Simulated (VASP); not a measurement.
# GaSb4 (Im-3m) in VASP: further runs, part 2 of 2

VASP 6.6.1. The steps go on from the part before.

## 4. Relaxation of cell and atoms, PBE

The input, INCAR:

```
PREC = Accurate
ENCUT = 600
EDIFF = 1E-6
ISMEAR = 0
SIGMA = 0.1
LREAL = False
LASPH = True
NELM = 80
ALGO = Normal
ISIF = 3
LWAVE = False
LCHARG = False
GGA = PE
IBRION = 2
NSW = 100
EDIFFG = -0.01
```

The input, KPOINTS:

```
Automatic mesh
0
Gamma
  8 8 8
```

The input, POSCAR:

```
GaSb4
1.0
   -3.2859233400      3.2859233400      3.2859233400
    3.2859233400     -3.2859233400      3.2859233400
    3.2859233400      3.2859233400     -3.2859233400
Ga Sb
1 4
Direct
    0.0000000000      0.0000000000      0.0000000000
    0.0000000000      0.0000000000      0.5000000000
    0.0000000000      0.5000000000      0.0000000000
    0.5000000000      0.0000000000      0.0000000000
    0.5000000000      0.5000000000      0.5000000000
```

Potentials or basis: VASP PAW PBE potentials, release 64 (Ga_d, Sb).

Launch:

```sh
cat potpaw_PBE.64/Ga_d/POTCAR potpaw_PBE.64/Sb/POTCAR > POTCAR
mpirun -np 1 vasp_std > vasp.out
```

OUTCAR:

```text
PREC = Accurate
   ENCUT = 600
   EDIFF = 1E-6
   ISMEAR = 0
   LREAL = False
   LASPH = True
   NELM = 80
   ISIF = 3
   GGA = PE
   IBRION = 2
   NSW = 100
   EDIFFG = -0.01

 ion  position               nearest neighbor table
   1  0.000  0.000  0.000-   2 2.85   3 2.85   4 2.85   5 2.85   2 2.85   3 2.85   4 2.85   5 2.85

   2  0.000  0.000  0.500-   1 2.85   1 2.85   4 3.29   5 3.29   3 3.29   3 3.29   4 3.29   5 3.29

   3  0.000  0.500  0.000-   1 2.85   1 2.85   4 3.29   5 3.29   2 3.29   2 3.29   5 3.29   4 3.29

   4  0.500  0.000  0.000-   1 2.85   1 2.85   3 3.29   5 3.29   5 3.29   2 3.29   2 3.29   3 3.29

   5  0.500  0.500  0.500-   1 2.85   1 2.85   3 3.29   4 3.29   4 3.29   3 3.29   2 3.29   2 3.29

  LATTYP: Found a body centered cubic cell.
 ALAT       =     6.5718466800

  Lattice vectors:

 A1 = (  -3.2859233400,   3.2859233400,   3.2859233400)
 A2 = (   3.2859233400,  -3.2859233400,   3.2859233400)
 A3 = (   3.2859233400,   3.2859233400,  -3.2859233400)

Analysis of symmetry for initial positions (statically):
=====================================================================
 Subroutine PRICEL returns:
 Original cell was already a primitive cell.

 Routine SETGRP: Setting up the symmetry group for a
 body centered cubic supercell.

 Subroutine GETGRP returns: Found 48 space group operations
 (whereof 48 operations were pure point group operations)
 out of a pool of 48 trial point group operations.

The static configuration has the point symmetry O_h .

Analysis of symmetry for dynamics (positions and initial velocities):
=====================================================================
 Subroutine PRICEL returns:
 Original cell was already a primitive cell.

 Routine SETGRP: Setting up the symmetry group for a
 body centered cubic supercell.

 Subroutine GETGRP returns: Found 48 space group operations
 (whereof 48 operations were pure point group operations)
 out of a pool of 48 trial point group operations.

The dynamic configuration has the point symmetry O_h .

 Subroutine INISYM returns: Found 48 space group operations
 (whereof 48 operations are pure point group operations),
 and found     1 'primitive' translations

----------------------------------------------------------------------------------------

                                     Primitive cell

  volume of cell :     141.9163

  direct lattice vectors                    reciprocal lattice vectors
    -3.285923340  3.285923340  3.285923340     0.000000000  0.152164232  0.152164232
     3.285923340 -3.285923340  3.285923340     0.152164232  0.000000000  0.152164232
     3.285923340  3.285923340 -3.285923340     0.152164232  0.152164232  0.000000000

  length of vectors
     5.691386175  5.691386175  5.691386175     0.215192720  0.215192720  0.215192720

  position of ions in fractional coordinates (direct lattice)
     0.000000000  0.000000000  0.000000000
     0.000000000  0.000000000  0.500000000
     0.000000000  0.500000000  0.000000000
[... 41 lines left out ...]
  0.250000  0.000000  0.000000     12.000000
  0.375000  0.000000  0.000000     12.000000
  0.500000  0.000000  0.000000      6.000000
  0.125000  0.125000  0.000000     24.000000
[... 16 lines left out ...]
 -0.250000  0.250000  0.250000      6.000000
 -0.375000  0.375000  0.250000     24.000000
 [... further k-points ...]
   k-points           NKPTS =     29   k-points in BZ     NKDIM =     29   number of bands    NBANDS=     20
   number of dos      NEDOS =    301   number of ions     NIONS =      5
   total plane-waves  NPLWV = 110592
   dimension x,y,z NGX =    48 NGY =   48 NGZ =   48
   dimension x,y,z NGXF=    96 NGYF=   96 NGZF=   96
   ions per type =               1   4
   NGX,Y,Z   is equivalent  to a cutoff of  14.02, 14.02, 14.02 a.u.
   NGXF,Y,Z  is equivalent  to a cutoff of  28.04, 28.04, 28.04 a.u.
 SYSTEM =  unknown system
   PREC   = accura    normal or accurate (medium, high low for compatibility)
   ISTART =      0    job   : 0-new  1-cont  2-samecut
   ICHARG =      2    charge: 1-file 2-atom 10-const
   ISPIN  =      1    spin polarized calculation?
   LNONCOLLINEAR =      F non collinear calculations
   LSORBIT =      F    spin-orbit coupling
   LASPH  =      T    aspherical Exc in radial PAW
   ENCUT  =  600.0 eV  44.10 Ry    6.64 a.u.  11.37 11.37 11.37*2*pi/ulx,y,z
   NELM   =     80;   NELMIN=  2; NELMDL= -5     # of ELM steps
   EDIFF  = 0.1E-05   stopping-criterion for ELM
   LREAL  =      F    real-space projection
   EDIFFG = -.1E-01   stopping-criterion for IOM
   NSW    =    100    number of steps for IOM
   IBRION =      2    ionic relax: 0-MD 1-quasi-New 2-CG
   NFREE  =      1    steps in history (QN), initial steepest desc. (CG)
   ISIF   =      3    stress and relaxation
   ISYM   =      2    0-nonsym 1-usesym 2-fastsym
   POTIM  = 0.5000    time-step for ionic-motion
   TEBEG  =    0.0;   TEEND  =   0.0 temperature during run
   PSTRESS=    0.0 pullay stress
   NELECT =      33.0000    total number of electrons
   NUPDOWN=      -1.0000    fix difference up-down
   EMIN   =  10.00;   EMAX   =-10.00  energy-range for DOS
   EFERMI =   0.00;   METHOD = LEGACY
   ISMEAR =     0;   SIGMA  =   0.10  broadening in eV -4-tet -1-fermi 0-gaus
   EFERMI_NEDOS =   21; number of points for ismear=-14 and -15
   IALGO  =     38    algorithm
   IMIX   =      4    mixing-type and parameters
     AMIX     =   0.40;   BMIX     =  1.00
     AMIX_MAG =   1.60;   BMIX_MAG =  1.00
  volume/ion in A,a.u.               =      28.38       191.54
  Fermi-wavevector in a.u.,A,eV,Ry     =   1.006705  1.902396 13.788881  1.013454
  Thomas-Fermi vector in A             =   2.139464
   LORBIT       =      0    0 simple, 1 ext, 2 COOP (PROOUT), +10 PAW based schemes
   GGA     = PE    functional components
   LHFCALC =     F    Hartree Fock is set to
   AEXX    =    0.0000 exact exchange contribution
   IVDW    =     0    specifies the selected vdW correction
   LEPSILON=     F    determine dielectric tensor
   LRPA    =     F    only Hartree local field effects (RPA)
 conjugate gradient relaxation of ions
 non-spin polarized calculation
 Gauss-broadening in eV      SIGMA  =   0.10
  energy-cutoff  :      600.00
  volume of cell :      141.92
 maximum number of plane-waves:      4765
 NGX is ok and might be reduce to    48

--------------------------------------- Ionic step        1  -------------------------------------------

 number of electron      33.0000006 magnetization

 Free energy of the ion-electron system (eV)
  ---------------------------------------------------
  ext. energy  EPLUGINS =         0.00000000
  ---------------------------------------------------
  free energy    TOTEN  =       -18.26588848 eV

  energy without entropy =      -18.25192499  energy(sigma->0) =      -18.25890674

------------------------ aborting loop because EDIFF is reached ----------------------------------------

  FORCE on cell =-STRESS in cart. coord.  units (eV):
  Direction    XX          YY          ZZ          XY          YZ          ZX
  --------------------------------------------------------------------------------------
  -------------------------------------------------------------------------------------
  Total        2.3032278      2.3032278      2.3032278      0.0000000     -0.0000000      0.0000000
  in kB       26.0025055     26.0025055     26.0025055      0.0000000     -0.0000000      0.0000000
  external PRESSURE =      26.0025055 kB  Pullay stress =       0.0000000 kB
[... 65 lines left out ...]
--------------------------------------- Ionic step        3  -------------------------------------------

 number of electron      33.0000001 magnetization

 Free energy of the ion-electron system (eV)
  ---------------------------------------------------
  ext. energy  EPLUGINS =         0.00000000
  ---------------------------------------------------
  free energy    TOTEN  =       -18.31823296 eV

  energy without entropy =      -18.30438363  energy(sigma->0) =      -18.31130830

 E-fermi :   6.1149     XC(G=0):  -9.4312

 val. band max:        6.0960311390   @ k =   0.2500   0.2500   0.0000
 cond. band min:       6.1386264922   @ k =   0.2500   0.2500   0.1250
 fundamental gap:      0.0425953532
 Fermi energy:         6.1148950224

 k-point     1 :       0.0000    0.0000    0.0000
  band No.  band energies     occupation
      1      -8.9361      2.00000
      2      -8.9361      2.00000
      3      -8.9361      2.00000
      4      -8.8851      2.00000
      5      -8.8851      2.00000
      6      -5.9020      2.00000
[... 541 lines left out ...]
     19       8.3939      0.00000
     20       8.8340      0.00000

 [... further k-points ...]

------------------------ aborting loop because EDIFF is reached ----------------------------------------

  FORCE on cell =-STRESS in cart. coord.  units (eV):
  Direction    XX          YY          ZZ          XY          YZ          ZX
  --------------------------------------------------------------------------------------
  -------------------------------------------------------------------------------------
  Total        0.0129005      0.0129005      0.0129005     -0.0000000     -0.0000000      0.0000000
  in kB        0.1390258      0.1390258      0.1390258     -0.0000000     -0.0000000      0.0000000
  external PRESSURE =       0.1390258 kB  Pullay stress =       0.0000000 kB
[... 20 lines left out ...]
  FREE ENERGIE OF THE ION-ELECTRON SYSTEM (eV)
  ---------------------------------------------------
  free  energy   TOTEN  =       -18.3182329573 eV

  energy  without entropy=      -18.3043836343  energy(sigma->0) =      -18.31130830

 reached required accuracy - stopping structural energy minimisation
```

OSZICAR:

```text
N       E                     dE             d eps       ncg     rms          rms(c)
DAV:   1     0.220057664024E+03    0.22006E+03   -0.14038E+04  1176   0.175E+03
DAV:   2     0.559228421508E+01   -0.21447E+03   -0.20893E+03  1296   0.364E+02
DAV:   3    -0.170531267810E+02   -0.22645E+02   -0.21410E+02  1352   0.103E+02
DAV:   4    -0.182895367599E+02   -0.12364E+01   -0.11969E+01  1488   0.222E+01
[... 25 lines left out ...]
DAV:   4    -0.183183076569E+02    0.14226E-02   -0.22424E-03  1532   0.519E-01    0.628E-02
DAV:   5    -0.183182381469E+02    0.69510E-04   -0.15478E-04  1464   0.127E-01    0.136E-02
DAV:   6    -0.183182344207E+02    0.37262E-05   -0.41656E-05  1392   0.979E-02    0.372E-03
DAV:   7    -0.183182333476E+02    0.10731E-05   -0.36369E-06   996   0.269E-02    0.160E-03
DAV:   8    -0.183182329573E+02    0.39031E-06   -0.51163E-07   648   0.577E-03
   3 F= -.18318233E+02 E0= -.18311308E+02  d E =-.523445E-01
```

It took 3.2 min on 1 thread of Intel Xeon Platinum 8259CL at 2.50GHz (Skylake/Cascade Lake), shared host; peak memory 0.4 GiB.

What came out:

| Item | Value |
| --- | --- |
| Free energy | -18.3182 eV |
| Relaxed volume | 29.73 Å³/atom |
| Relaxed cell | a = 5.780 Å, b = 5.780 Å, c = 5.780 Å, α = 109.47°, β = 109.47°, γ = 109.47° |
| Space group after relaxing (to 0.1 Å) | Im-3m (No. 229) |
| Energy gained by relaxing | 10.5 meV/atom |
| Ionic steps | 3 |
| Pressure after relaxing | 0.0 GPa |

Step by step:
```tsv
step	energy change (eV)	largest force (eV/Å)	pressure (GPa)	volume (Å³)
1	0.0000	0.0000	2.60	141.92
2	-0.0439	0.0000	-0.92	151.59
3	-0.0523	0.0000	0.01	148.67
```

Final structure:
```
Ga Sb
1.0
    -3.33724    3.33724    3.33724
     3.33724   -3.33724    3.33724
     3.33724    3.33724   -3.33724
Ga Sb
1 4
Direct
  0.00000 0.00000 0.00000
  0.00000 0.00000 0.50000
  0.00000 0.50000 0.00000
  0.50000 0.00000 0.00000
  0.50000 0.50000 0.50000
```

Caveat: the highest band is partly filled, so the run has too few bands; spin-orbit coupling is left out, which moves the levels of the heavy elements.

## 5. The runs side by side

| task | cell | k mesh | cutoff (eV) | gap on the mesh (eV) | pressure (GPa) |
| --- | --- | --- | --- | --- | --- |
| single point | a = 5.691 Å, angles 109.5°, 5 atoms | 4 × 4 × 4 | 520 | none | 2.8 |
| single point | a = 5.782 Å, angles 109.5°, 5 atoms | 8 × 8 × 8 | 520 | none | 0.0 |
| relaxation of cell and atoms | relaxed from a = 5.691 Å, angles 109.5°, 5 atoms | 8 × 8 × 8 | 600 | - | 0.0 |

Alike in all rows: level PBE; potentials or basis VASP PAW PBE potentials, release 64 (Ga_d, Sb); no spin polarisation; smearing gaussian 0.1 eV.

Caveats: spin-orbit coupling is left out, which moves the levels of the heavy elements; an odd number of electrons without spin polarisation forces a metal (at least some runs); a magnetic or distorted state may lie lower (at least some runs); the highest band is partly filled, so the run has too few bands (at least some runs).

Total energies depend on the potentials used, so only differences within one code and one set of settings carry meaning.

The gap in the log of VASP goes by the Fermi energy; the results here count the filled bands.